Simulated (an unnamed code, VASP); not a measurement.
# One calculation of HfSiO4, two programs

```
CELL_PARAMETERS angstrom
-3.32326 3.32326 3.00737
3.32326 -3.32326 3.00737
3.32326 3.32326 -3.00737
ATOMIC_POSITIONS crystal
Hf 0.00000 0.00000 0.00000
Hf 0.75000 0.25000 0.50000
Si 0.25000 0.75000 0.50000
Si 0.50000 0.50000 0.00000
O 0.13473 0.31891 0.81582
O 0.06891 0.75309 0.68418
O 0.06891 0.38473 0.31582
O 0.50309 0.31891 0.18418
O 0.68109 0.49691 0.81582
O 0.61527 0.93109 0.68418
O 0.24691 0.93109 0.31582
O 0.68109 0.86527 0.18418
```

Alike in both runs: task single point; functional PBE; k mesh 4 × 4 × 4; occupations fermi-dirac, width 0.01 eV; no spin polarisation.

```csv
,VASP,unnamed code
version,VASP 6.6.1,unnamed code
potentials or method,"VASP PAW PBE potentials, release 64 (Hf_pv, Si, O)",plane-wave PAW DFT
plane-wave cutoff (eV),600,420
valence electrons in the cell,76,108
```

The unnamed code gave:

| Quantity | Value |
| --- | --- |
| gap on the k mesh at the Fermi level (eV) | 5.33 |

Question: Which values does VASP return?

Answer: gap on the k mesh at the Fermi level (eV): 5.27.

VASP's potentials hold 76 valence electrons a cell and the unnamed code's 108, so a difference there can come from the potentials and not from the codes.

Neither program's run includes spin-orbit coupling.

Cost of the runs:

|  | VASP | unnamed code |
| --- | --- | --- |
| wall time | not given | 11 s |
| run on | 1 core | 4 threads |
| processor | virtual AMD Turin | AMD EPYC 7R13 (Zen 3) |
| launch command | `mpirun -np 1 vasp_std > vasp.out` | `dft run input.yaml --threads 4 --pin off --max-ram 38625MiB --backend cpu --events-out ev --progress --plain --runs-dir out` |

Each run was timed once on a host shared with other jobs, which can slow it. A time includes anything else that the run computed. The unnamed code was a development build.
